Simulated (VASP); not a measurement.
# HCl (Fmmm) in VASP: single point with PBEsol

Aim: the single point of HCl with PBEsol.

Everything below comes from runs of VASP 6.6.1. Logs are shortened: lines on timing, memory, paths and dates and some standing lists are left out, and cuts for length are marked.

### 1 The cell of the first run

Symmetry: Fmmm, No. 69, orthorhombic system. The conventional cell has a = 5.350 Å, b = 5.470 Å, c = 5.710 Å, α = 90.00°, β = 90.00°, γ = 90.00°. Within 3.5 Å of H (site symmetry mmm) lie 6 Cl at 2.67 to 2.85 Å. Within 3.5 Å of Cl (site symmetry mmm) lie 6 H at 2.67 to 2.85 Å.

### 2 Single point, PBEsol (strain +0.0875 x Voigt [1, 0, 0, 0, 0, 0])

INCAR

```
SYSTEM = HCl
ALGO     = Normal         ! electronic algorithm
EDIFF    = 1E-7           ! SCF threshold, eV
ENCUT    = 520            ! plane-wave cutoff, eV
GGA      = PS             ! functional
ISIF     = 2              ! what is computed and relaxed
ISMEAR   = 0              ! smearing method
LASPH    = .TRUE.         ! aspherical terms in the spheres
LCHARG   = .FALSE.        ! write CHGCAR
LREAL    = .FALSE.        ! projectors in reciprocal space
LWAVE    = .FALSE.        ! write WAVECAR
NBANDS   = 11             ! bands
NELM     = 80             ! most SCF steps
PREC     = Accurate       ! precision mode
SIGMA    = 0.15           ! smearing width, eV
```

KPOINTS

```
k-points
0
G
  16 16 16
  0 0 0
```

POSCAR

```
HCl
1.0
    0.0000000000      2.6750000000      2.8550000000
    2.7350625000      0.0000000000      2.8550000000
    2.7350625000      2.6750000000      0.0000000000
H Cl
1 1
Direct
    0.0000000000      0.0000000000      0.0000000000
    0.5000000000      0.5000000000      0.5000000000
```

Potentials or basis: VASP PAW PBE potentials, release 64 (H, Cl).

Started as:

```
> cat potpaw_PBE.64/H/POTCAR potpaw_PBE.64/Cl/POTCAR > POTCAR
> mpirun -np 1 vasp_std > vasp.out
```

OUTCAR:

```text
SYSTEM = HCl
   EDIFF = 1E-7
   ENCUT = 520
   GGA = PS
   ISIF = 2
   ISMEAR = 0
   LASPH = .TRUE.
   LREAL = .FALSE.
   NELM = 80
   PREC = Accurate

 ion  position               nearest neighbor table
   1  0.000  0.000  0.000-
   2  0.500  0.500  0.500-

  LATTYP: Found a face centered orthorhombic cell.
 ALAT       =     5.3500000000
 B/A-ratio  =     1.0224532710
 C/A-ratio  =     1.0672897196

  Lattice vectors:

 A1 = (   2.7350625000,   0.0000000000,  -2.8550000000)
 A2 = (   0.0000000000,   2.6750000000,  -2.8550000000)
 A3 = (   2.7350625000,   2.6750000000,   0.0000000000)

Analysis of symmetry for initial positions (statically):
=====================================================================
 Subroutine PRICEL returns:
 Original cell was already a primitive cell.

 Routine SETGRP: Setting up the symmetry group for a
 face centered orthorhombic supercell.

 Subroutine GETGRP returns: Found  8 space group operations
 (whereof  8 operations were pure point group operations)
 out of a pool of  8 trial point group operations.

The static configuration has the point symmetry D_2h.

Analysis of symmetry for dynamics (positions and initial velocities):
=====================================================================
 Subroutine PRICEL returns:
 Original cell was already a primitive cell.

 Routine SETGRP: Setting up the symmetry group for a
 face centered orthorhombic supercell.

 Subroutine GETGRP returns: Found  8 space group operations
 (whereof  8 operations were pure point group operations)
 out of a pool of  8 trial point group operations.

The dynamic configuration has the point symmetry D_2h.

 Subroutine INISYM returns: Found  8 space group operations
 (whereof  8 operations are pure point group operations),
 and found     1 'primitive' translations

----------------------------------------------------------------------------------------

                                     Primitive cell

  volume of cell :      41.7760

  direct lattice vectors                    reciprocal lattice vectors
     0.000000000  2.675000000  2.855000000    -0.182811179  0.186915888  0.175131349
     2.735062500  0.000000000  2.855000000     0.182811179 -0.186915888  0.175131349
     2.735062500  2.675000000  0.000000000     0.182811179  0.186915888 -0.175131349

  length of vectors
     3.912371404  3.953680801  3.825727627     0.314687886  0.314687886  0.314687886

  position of ions in fractional coordinates (direct lattice)
     0.000000000  0.000000000  0.000000000
     0.500000000  0.500000000  0.500000000

  ion indices of the primitive-cell ions
   primitive index   ion index
                 1           1
                 2           2

----------------------------------------------------------------------------------------

 KPOINTS: k-points

Automatic generation of k-mesh.
 Grid dimensions read from file:
 generate k-points for:   16   16   16

 Generating k-lattice:

  Cartesian coordinates                     Fractional coordinates (reciprocal lattice)
    -0.011425699  0.011682243  0.010945709     0.062500000  0.000000000 -0.000000000
     0.011425699 -0.011682243  0.010945709     0.000000000  0.062500000  0.000000000
     0.011425699  0.011682243 -0.010945709    -0.000000000  0.000000000  0.062500000

  Length of vectors
     0.019667993  0.019667993  0.019667993

  Shift w.r.t. Gamma in fractional coordinates (k-lattice)
     0.000000000  0.000000000  0.000000000

 Subroutine IBZKPT returns following result:
 ===========================================

 Found    621 irreducible k-points:

 Following reciprocal coordinates:
            Coordinates               Weight
  0.000000  0.000000  0.000000      1.000000
  0.062500 -0.000000 -0.000000      8.000000
  0.125000 -0.000000 -0.000000      8.000000
  0.187500  0.000000  0.000000      8.000000
  0.250000 -0.000000 -0.000000      8.000000
  0.312500 -0.000000 -0.000000      8.000000
[... 16 lines left out ...]
 -0.125000  0.062500  0.000000      8.000000
 -0.062500  0.062500  0.000000      4.000000
 [... further k-points ...]
   k-points           NKPTS =    621   k-points in BZ     NKDIM =    621   number of bands    NBANDS=     11
   number of dos      NEDOS =    301   number of ions     NIONS =      2
   total plane-waves  NPLWV =  25200
   dimension x,y,z NGX =    30 NGY =   30 NGZ =   28
   dimension x,y,z NGXF=    60 NGYF=   60 NGZF=   56
   ions per type =               1   1
   NGX,Y,Z   is equivalent  to a cutoff of  12.75, 12.61, 12.17 a.u.
   NGXF,Y,Z  is equivalent  to a cutoff of  25.50, 25.23, 24.33 a.u.
 SYSTEM =  HCl
   PREC   = accura    normal or accurate (medium, high low for compatibility)
   ISTART =      0    job   : 0-new  1-cont  2-samecut
   ICHARG =      2    charge: 1-file 2-atom 10-const
   ISPIN  =      1    spin polarized calculation?
   LNONCOLLINEAR =      F non collinear calculations
   LSORBIT =      F    spin-orbit coupling
   LASPH  =      T    aspherical Exc in radial PAW
   ENCUT  =  520.0 eV  38.22 Ry    6.18 a.u.   7.27  7.35  7.11*2*pi/ulx,y,z
   NELM   =     80;   NELMIN=  2; NELMDL= -5     # of ELM steps
   EDIFF  = 0.1E-06   stopping-criterion for ELM
   LREAL  =      F    real-space projection
   EDIFFG = 0.1E-05   stopping-criterion for IOM
   NSW    =      0    number of steps for IOM
   IBRION =     -1    ionic relax: 0-MD 1-quasi-New 2-CG
   NFREE  =      0    steps in history (QN), initial steepest desc. (CG)
   ISIF   =      2    stress and relaxation
   ISYM   =      2    0-nonsym 1-usesym 2-fastsym
   POTIM  = 0.5000    time-step for ionic-motion
   TEBEG  =    0.0;   TEEND  =   0.0 temperature during run
   PSTRESS=    0.0 pullay stress
   NELECT =       8.0000    total number of electrons
   NUPDOWN=      -1.0000    fix difference up-down
   EMIN   =  10.00;   EMAX   =-10.00  energy-range for DOS
   EFERMI =   0.00;   METHOD = LEGACY
   ISMEAR =     0;   SIGMA  =   0.15  broadening in eV -4-tet -1-fermi 0-gaus
   EFERMI_NEDOS =   21; number of points for ismear=-14 and -15
   IALGO  =     38    algorithm
   IMIX   =      4    mixing-type and parameters
     AMIX     =   0.40;   BMIX     =  1.00
     AMIX_MAG =   1.60;   BMIX_MAG =  1.00
  volume/ion in A,a.u.               =      20.89       140.96
  Fermi-wavevector in a.u.,A,eV,Ry     =   0.943617  1.783178 12.114806  0.890413
  Thomas-Fermi vector in A             =   2.071342
   LORBIT       =      0    0 simple, 1 ext, 2 COOP (PROOUT), +10 PAW based schemes
   GGA     = PS    functional components
   LHFCALC =     F    Hartree Fock is set to
   AEXX    =    0.0000 exact exchange contribution
   IVDW    =     0    specifies the selected vdW correction
   LEPSILON=     F    determine dielectric tensor
   LRPA    =     F    only Hartree local field effects (RPA)
 non-spin polarized calculation
 Gauss-broadening in eV      SIGMA  =   0.15
  energy-cutoff  :      520.00
  volume of cell :       41.78
 maximum number of plane-waves:      1142
 NGX is ok and might be reduce to    30

 number of electron       8.0000001 magnetization

 Free energy of the ion-electron system (eV)
  ---------------------------------------------------
  ext. energy  EPLUGINS =         0.00000000
  ---------------------------------------------------
  free energy    TOTEN  =        -2.99080228 eV

  energy without entropy =       -2.98794364  energy(sigma->0) =       -2.98937296

 E-fermi :  -2.2626     XC(G=0):  -7.7340

 val. band max:       -2.2648522003   @ k =   0.4375   0.0000   0.4375
 cond. band min:      -2.2390126879   @ k =  -0.0625   0.4375   0.4375
 fundamental gap:      0.0258395124
 Fermi energy:        -2.2625663764

 k-point     1 :       0.0000    0.0000    0.0000
  band No.  band energies     occupation
      1     -15.3892      2.00000
      2      -2.5104      1.98053
      3      -2.4727      1.95242
      4      -2.4198      1.86181
      5      -2.3609      1.64598
      6       8.8067      0.00000
      7       9.9249      0.00000
      8      10.2530      0.00000
      9      10.4146      0.00000
     10      12.2689      0.00000
     11      12.9312      0.00000

 k-point     2 :       0.0625   -0.0000   -0.0000
  band No.  band energies     occupation
      1     -15.3764      2.00000
      2      -2.9857      2.00000
      3      -2.4512      1.92473
      4      -2.3900      1.77032
      5      -1.9672      0.00535
      6       8.7005      0.00000
      7       9.8734      0.00000
      8      10.1826      0.00000
      9      10.4039      0.00000
     10      11.9281      0.00000
     11      12.4931      0.00000

 k-point     3 :       0.1250   -0.0000   -0.0000
  band No.  band energies     occupation
      1     -15.3395      2.00000
      2      -3.4940      2.00000
      3      -2.4636      1.94190
      4      -2.4174      1.85564
      5      -1.5049      0.00000
      6       8.2966      0.00000
      7       9.7343      0.00000
      8      10.1093      0.00000
      9      10.4588      0.00000
     10      11.5339      0.00000
     11      11.9221      0.00000

 k-point     4 :       0.1875    0.0000    0.0000
  band No.  band energies     occupation
      1     -15.2833      2.00000
      2      -3.9788      2.00000
      3      -2.4820      1.96143
      4      -2.4582      1.93491
      5      -1.0890      0.00000
      6       7.6469      0.00000
      7       9.7293      0.00000
      8       9.9379      0.00000
      9      10.3353      0.00000
     10      11.5739      0.00000
     11      11.7486      0.00000
[... 239 lines left out ...]
 k-point    22 :      -0.1875    0.0625    0.0000
  band No.  band energies     occupation
      1     -15.2480      2.00000
      2      -4.2248      2.00000
      3      -2.5293      1.98810
      4      -2.4602      1.93760
      5      -0.8599      0.00000
      6       7.4776      0.00000
      7       9.1846      0.00000
      8      10.2035      0.00000
      9      10.3037      0.00000
     10      11.3302      0.00000
     11      12.2149      0.00000

 k-point    23 :      -0.1250    0.0625    0.0000
  band No.  band energies     occupation
      1     -15.3090      2.00000
      2      -3.7967      2.00000
      3      -2.4661      1.94501
      4      -2.4457      1.91578
      5      -1.2261      0.00000
      6       8.1418      0.00000
      7       9.3444      0.00000
      8      10.2265      0.00000
      9      10.5627      0.00000
     10      11.1764      0.00000
     11      11.9476      0.00000

 k-point    24 :      -0.0625    0.0625    0.0000
  band No.  band energies     occupation
      1     -15.3538      2.00000
      2      -3.3591      2.00000
      3      -2.4418      1.90886
      4      -2.4089      1.83242
      5      -1.6265      0.00000
      6       8.5831      0.00000
      7       9.7059      0.00000
      8      10.0743      0.00000
      9      10.4757      0.00000
     10      11.6827      0.00000
     11      12.0141      0.00000

 [... further k-points ...]
[... 5 lines left out ...]
  --------------------------------------------------------------------------------------
  -------------------------------------------------------------------------------------
  Total       -2.7578535     -3.2386528     -2.0109621     -0.0000000      0.0000000      0.0000000
  in kB     -105.7680811   -124.2075006    -77.1236048     -0.0000000      0.0000000      0.0000000
  external PRESSURE =    -102.3663955 kB  Pullay stress =       0.0000000 kB

 VOLUME and BASIS-vectors are now :
 -----------------------------------------------------------------------------
  energy-cutoff  :      520.00
  volume of cell :       41.78
      direct lattice vectors                 reciprocal lattice vectors
     0.000000000  2.675000000  2.855000000    -0.182811179  0.186915888  0.175131349
     2.735062500  0.000000000  2.855000000     0.182811179 -0.186915888  0.175131349
     2.735062500  2.675000000  0.000000000     0.182811179  0.186915888 -0.175131349

 POSITION                                       TOTAL-FORCE (eV/Angst)
 -----------------------------------------------------------------------------------
      0.00000      0.00000      0.00000        -0.000000      0.000000      0.000000
      2.73506      2.67500      2.85500         0.000000      0.000000      0.000000
 -----------------------------------------------------------------------------------
    total drift:                                0.000000     -0.000000      0.000000

  FREE ENERGIE OF THE ION-ELECTRON SYSTEM (eV)
  ---------------------------------------------------
  free  energy   TOTEN  =        -2.9908022836 eV

  energy  without entropy=       -2.9879436424  energy(sigma->0) =       -2.98937296
```

Wall time 3.5 min (1 thread of Intel Xeon Platinum 8259CL at 2.50GHz (Skylake/Cascade Lake), shared host); peak memory 0.36 GiB.

Results:

| Property | Result |
| --- | --- |
| Free energy | -2.9908 eV |
| Pressure | -10.2 GPa |
| Band gap on the k mesh | zero (bands 4 and 5 overlap by 0.11 eV) |

Levels at points of the mesh, in eV from the Fermi level:
| k point | band 1 | band 2 | band 3 | band 4 | band 5 | band 6 | band 7 | band 8 |
| --- | --- | --- | --- | --- | --- | --- | --- | --- |
| (0.00, 0.00, 0.00) | -13.13 | -0.25 | -0.21 | -0.16 | -0.10 | 11.07 | 12.19 | 12.52 |
| (0.50, 0.00, 0.00) | -12.77 | -3.05 | -0.36 | -0.29 | 2.22 | 7.79 | 10.83 | 11.27 |
| (0.50, 0.50, 0.00) | -12.71 | -1.81 | -0.76 | -0.66 | -0.17 | 9.49 | 11.45 | 14.79 |
| (0.50, 0.00, 0.50) | -12.64 | -1.85 | -0.91 | -0.72 | -0.23 | 9.24 | 12.16 | 14.20 |
| (0.00, 0.50, 0.50) | -12.66 | -1.84 | -0.93 | -0.64 | -0.21 | 9.34 | 11.91 | 14.22 |

Caveat: the cell differs from its parent crystal (strain +0.0875 x Voigt [1, 0, 0, 0, 0, 0]); the cell stands under tension; the nearest neighbours stand farther apart than a usual bond; semilocal functionals underestimate gaps, and a narrow one can read as zero; the PAW data sets were made with another functional, which shifts forces and pressure a little.

The gap in the log of VASP goes by the Fermi energy; the results here count the filled bands.